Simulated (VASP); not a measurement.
# GaN (F-43m) in VASP: further runs, part 2 of 2

VASP 6.6.1.

**4. Single point, r2SCAN**

This run uses another cell than the first one, of 11.37 Å³/atom.

Contents of POSCAR:

```
GaN
1.0
    3.1802859617      0.0000000000      0.0000000000
    1.5901429808      2.7542084341      0.0000000000
    1.5901429808      0.9180694780      2.5966926141
Ga N
1 1
Direct
    0.0000000000      0.0000000000      0.0000000000
    0.7500000000      0.7500000000      0.7500000000
```

Contents of INCAR.step1:

```
ALGO = Normal
EDIFF = 1E-5
ENCUT = 660
GGA = PE
GGA_COMPAT = False
ISMEAR = 0
LASPH = True
LCHARG = False
LREAL = False
LWAVE = True
NBANDS = 16
NELM = 120
PREC = Accurate
SIGMA = 0.01
```

Contents of INCAR.step2:

```
ALGO = Normal
EDIFF = 1E-6
ENCUT = 660
GGA_COMPAT = False
ISIF = 2
ISMEAR = 0
ISTART = 1
LASPH = True
LCHARG = False
LMIXTAU = True
LREAL = False
LWAVE = False
METAGGA = R2SCAN
NBANDS = 16
NELM = 120
PREC = Accurate
SIGMA = 0.01
```

Contents of KPOINTS:

```
k-points
0
Gamma
  7 7 7
```

Potentials or basis: VASP PAW PBE potentials, release 64 (Ga_d, N).

Command:

```
$ cat potpaw_PBE.64/Ga_d/POTCAR potpaw_PBE.64/N/POTCAR > POTCAR
$ cp INCAR.step1 INCAR
$ mpirun -np 1 vasp_std > vasp.out
$ cp INCAR.step2 INCAR
$ mpirun -np 1 vasp_std > vasp.out
```

OUTCAR:

```text
EDIFF = 1E-6
   ENCUT = 660
   ISIF = 2
   ISMEAR = 0
   ISTART = 1
   LASPH = True
   LREAL = False
   METAGGA = R2SCAN
   NELM = 120
   PREC = Accurate

 ion  position               nearest neighbor table
   1  0.000  0.000  0.000-   2 1.95   2 1.95   2 1.95   2 1.95
   2  0.750  0.750  0.750-   1 1.95   1 1.95   1 1.95   1 1.95

  LATTYP: Found a face centered cubic cell.
 ALAT       =     4.4976035392

  Lattice vectors:

 A1 = (   3.1802859617,   0.0000000000,   0.0000000000)
 A2 = (   1.5901429808,   2.7542084341,   0.0000000000)
 A3 = (   1.5901429808,   0.9180694780,   2.5966926141)

Analysis of symmetry for initial positions (statically):
=====================================================================
 Subroutine PRICEL returns:
 Original cell was already a primitive cell.

 Routine SETGRP: Setting up the symmetry group for a
 face centered cubic supercell.

 Subroutine GETGRP returns: Found 24 space group operations
 (whereof 24 operations were pure point group operations)
 out of a pool of 48 trial point group operations.

The static configuration has the point symmetry T_d .

Analysis of symmetry for dynamics (positions and initial velocities):
=====================================================================
 Subroutine PRICEL returns:
 Original cell was already a primitive cell.

 Routine SETGRP: Setting up the symmetry group for a
 face centered cubic supercell.

 Subroutine GETGRP returns: Found 24 space group operations
 (whereof 24 operations were pure point group operations)
 out of a pool of 48 trial point group operations.

The dynamic configuration has the point symmetry T_d .

 Subroutine INISYM returns: Found 24 space group operations
[... 104 lines left out ...]
   NUPDOWN=      -1.0000    fix difference up-down
   EMIN   =  10.00;   EMAX   =-10.00  energy-range for DOS
   EFERMI =   0.00;   METHOD = LEGACY
   ISMEAR =     0;   SIGMA  =   0.01  broadening in eV -4-tet -1-fermi 0-gaus
   EFERMI_NEDOS =   21; number of points for ismear=-14 and -15
   IALGO  =     38    algorithm
   IMIX   =      4    mixing-type and parameters
     AMIX     =   0.40;   BMIX     =  1.00
     AMIX_MAG =   1.60;   BMIX_MAG =  1.00
  volume/ion in A,a.u.               =      11.37        76.74
  Fermi-wavevector in a.u.,A,eV,Ry     =   1.514274  2.861563 31.198513  2.293026
  Thomas-Fermi vector in A             =   2.623954
   LORBIT       =      0    0 simple, 1 ext, 2 COOP (PROOUT), +10 PAW based schemes
   METAGGA = R2SCAN    functional components
   LHFCALC =     F    Hartree Fock is set to
   AEXX    =    0.0000 exact exchange contribution
   IVDW    =     0    specifies the selected vdW correction
   LEPSILON=     F    determine dielectric tensor
   LRPA    =     F    only Hartree local field effects (RPA)
 non-spin polarized calculation
 Gauss-broadening in eV      SIGMA  =   0.01
  energy-cutoff  :      660.00
  volume of cell :       22.74
 maximum number of plane-waves:       893
   NGX = 13   NGY = 13   NGZ = 13

 number of electron      18.0000005 magnetization

 Free energy of the ion-electron system (eV)
  ---------------------------------------------------
  ext. energy  EPLUGINS =         0.00000000
  ---------------------------------------------------
  free energy    TOTEN  =       -21.89631942 eV

  energy without entropy =      -21.89631942  energy(sigma->0) =      -21.89631942

 E-fermi :   5.1836     XC(G=0): -12.6712

 val. band max:        5.0859091769   @ k =   0.0000   0.0000   0.0000
 cond. band min:       7.2465287639   @ k =   0.0000   0.0000   0.0000
 fundamental gap:      2.1606195869
 Fermi energy:         5.1835519903

 k-point     1 :       0.0000    0.0000    0.0000
  band No.  band energies     occupation
      1     -11.6994      2.00000
      2      -8.7527      2.00000
      3      -8.7527      2.00000
      4      -8.7527      2.00000
      5      -8.3952      2.00000
      6      -8.3952      2.00000
[... 357 lines left out ...]
      3      -8.5372      2.00000
      4      -8.4170      2.00000
      5      -8.3761      2.00000
      6      -6.6697      2.00000
[... 8 lines left out ...]
     15      25.3719      0.00000
     16      29.7775      0.00000

------------------------ aborting loop because EDIFF is reached ----------------------------------------

  FORCE on cell =-STRESS in cart. coord.  units (eV):
  Direction    XX          YY          ZZ          XY          YZ          ZX
  --------------------------------------------------------------------------------------
  -------------------------------------------------------------------------------------
  Total        0.1676322      0.1676322      0.1676322     -0.0000000     -0.0000000     -0.0000000
  in kB       11.8082244     11.8082244     11.8082244     -0.0000000     -0.0000000     -0.0000000
  external PRESSURE =      11.8082244 kB  Pullay stress =       0.0000000 kB

 VOLUME and BASIS-vectors are now :
 -----------------------------------------------------------------------------
  energy-cutoff  :      660.00
  volume of cell :       22.74
      direct lattice vectors                 reciprocal lattice vectors
     3.180285962  0.000000000  0.000000000     0.314437133 -0.181540363 -0.128368422
     1.590142981  2.754208434  0.000000000     0.000000000  0.363080727 -0.128368422
     1.590142981  0.918069478  2.596692614     0.000000000  0.000000000  0.385105266

 POSITION                                       TOTAL-FORCE (eV/Angst)
 -----------------------------------------------------------------------------------
      0.00000      0.00000      0.00000        -0.000000     -0.000000     -0.000000
      4.77043      2.75421      1.94752         0.000000      0.000000      0.000000
 -----------------------------------------------------------------------------------
    total drift:                                0.000002      0.000001      0.000001

  FREE ENERGIE OF THE ION-ELECTRON SYSTEM (eV)
  ---------------------------------------------------
  free  energy   TOTEN  =       -21.8963194162 eV

  energy  without entropy=      -21.8963194162  energy(sigma->0) =      -21.89631942
```

OUTCAR.step1:

```text
EDIFF = 1E-5
   ENCUT = 660
   GGA = PE
   ISMEAR = 0
   LASPH = True
[... 593 lines left out ...]
 -----------------------------------------------------------------------------------
      0.00000      0.00000      0.00000         0.000000      0.000000      0.000000
      4.77043      2.75421      1.94752        -0.000000     -0.000000     -0.000000
 -----------------------------------------------------------------------------------
    total drift:                               -0.000000     -0.000000      0.000000

  FREE ENERGIE OF THE ION-ELECTRON SYSTEM (eV)
  ---------------------------------------------------
  free  energy   TOTEN  =       -12.1403303309 eV

  energy  without entropy=      -12.1403303309  energy(sigma->0) =      -12.14033033
```

OSZICAR.step1:

```text
N       E                     dE             d eps       ncg     rms          rms(c)
DAV:   1     0.930734718962E+02    0.93073E+02   -0.10870E+04   728   0.231E+03
DAV:   2    -0.748688784822E+01   -0.10056E+03   -0.93352E+02   728   0.370E+02
DAV:   3    -0.140719805794E+02   -0.65851E+01   -0.65594E+01   752   0.806E+01
DAV:   4    -0.141525646593E+02   -0.80584E-01   -0.80569E-01   784   0.974E+00
DAV:   5    -0.141537178088E+02   -0.11531E-02   -0.11531E-02   784   0.104E+00    0.773E+00
DAV:   6    -0.121376794312E+02    0.20160E+01   -0.49241E+00   992   0.407E+01    0.267E+00
DAV:   7    -0.121471257005E+02   -0.94463E-02   -0.33183E-01   680   0.649E+00    0.174E+00
DAV:   8    -0.121438090266E+02    0.33167E-02   -0.56074E-02   736   0.347E+00    0.711E-01
DAV:   9    -0.121401001275E+02    0.37089E-02   -0.14251E-02   976   0.287E+00    0.186E-01
DAV:  10    -0.121404181000E+02   -0.31797E-03   -0.15207E-03   768   0.615E-01    0.783E-02
DAV:  11    -0.121403240757E+02    0.94024E-04   -0.33172E-04   992   0.302E-01    0.141E-02
DAV:  12    -0.121403303309E+02   -0.62552E-05   -0.33728E-05   712   0.751E-02
   1 F= -.12140330E+02 E0= -.12140330E+02  d E =-.146947E-50
```

Wall time 61 s (1 thread of Intel Xeon 8481C, shared host); peak memory 0.17 GiB.

Results:

- Free energy: -21.8963 eV
- Pressure: 1.2 GPa
- Band gap on the k mesh: 2.16 eV

Caveat: the PAW data sets were made with another functional, which shifts forces and pressure a little.

**5. The runs side by side**

| cell | gap on the mesh (eV) | pressure (GPa) |
| --- | --- | --- |
| a = 3.132 Å, angles 60.0°, 2 atoms | 2.47 | 11.4 |
| a = 3.155 Å, angles 60.0°, 2 atoms | 2.32 | 6.4 |
| a = 3.180 Å, angles 60.0°, 2 atoms | 2.16 | 1.2 |

Alike in all rows: task single point; level r2SCAN; potentials or basis VASP PAW PBE potentials, release 64 (Ga_d, N); no spin polarisation; k mesh 7 × 7 × 7; cutoff (eV) 660; smearing gaussian 0.01 eV.

Caveats: the PAW data sets were made with another functional, which shifts forces and pressure a little; the cell stands under pressure (at least some runs).

Total energies depend on the potentials used, so only differences within one code and one set of settings carry meaning.
